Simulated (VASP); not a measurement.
**Si: relaxation of cell and atoms with r2SCAN**

Si:

```
CELL_PARAMETERS angstrom
0.00000 2.71356 2.71356
2.71356 0.00000 2.71356
2.71356 2.71356 0.00000
ATOMIC_POSITIONS crystal
Si 0.75000 0.75000 0.75000
Si 0.50000 0.50000 0.50000
```

```
Program                : VASP 6.6.1
Task                   : relaxation of cell and atoms
Functional             : r2SCAN
Potentials or basis    : VASP PAW PBE potentials, release 64 (Si)
Cutoff                 : 550 eV
k mesh                 : 6 × 6 × 6
Occupations            : gaussian, width 0.1 eV
Spin                   : no spin polarisation
Target pressure        : 7.75 GPa
Dipole correction      : no
Further INCAR settings : ALGO = Normal; EDIFF = 1e-07; IBRION = 2; EDIFFG = -0.05; NSW = 80; ISIF = 3
```

* Relaxed volume: 18.81 Å³/atom
* Relaxed cell: a = 3.761 Å, b = 3.761 Å, c = 3.761 Å, α = 60.00°, β = 60.00°, γ = 60.00°
* Space group after relaxing (to 0.1 Å): Fd-3m (No. 227)
* Energy change on relaxing (the run minimises the enthalpy): +29.4 meV/atom
* Ionic steps: 3
* Pressure after relaxing: 7.7 GPa
* Band gap on the k mesh: 0.79 eV (least direct gap 2.78 eV)

Step by step:
| step | energy change (eV) | largest force (eV/Å) | pressure (GPa) | volume (Å³) |
| --- | --- | --- | --- | --- |
| 1 | 0.0000 | 0.0000 | 0.76 | 39.96 |
| 2 | 0.2516 | 0.0000 | 17.69 | 35.13 |
| 3 | 0.0588 | 0.0000 | 7.66 | 37.62 |

Final structure:
```
CELL_PARAMETERS angstrom
0.00000 2.65957 2.65957
2.65957 0.00000 2.65957
2.65957 2.65957 0.00000
ATOMIC_POSITIONS crystal
Si 0.75000 0.75000 0.75000
Si 0.50000 0.50000 0.50000
```

Levels at points of the mesh, in eV from the valence-band top:
```tsv
k point	band 2	band 3	band 4	band 5	band 6	band 7
(0.00, 0.00, 0.00)	0.00	0.00	0.00	2.78	2.78	2.78
(0.50, 0.00, 0.00)	-7.59	-1.33	-1.33	2.12	3.55	3.55
(0.50, 0.50, 0.00)	-8.38	-3.19	-3.19	0.79	0.79	11.46
```

Run time: 84 s on 1 thread of Intel Xeon 8481C (shared host), peak memory 0.17 GiB.

Caveat: the cell is relaxed towards a set pressure, so the run minimises the enthalpy, not the energy; the PAW data sets were made with another functional, which shifts forces and pressure a little. A k mesh can miss the band edges.
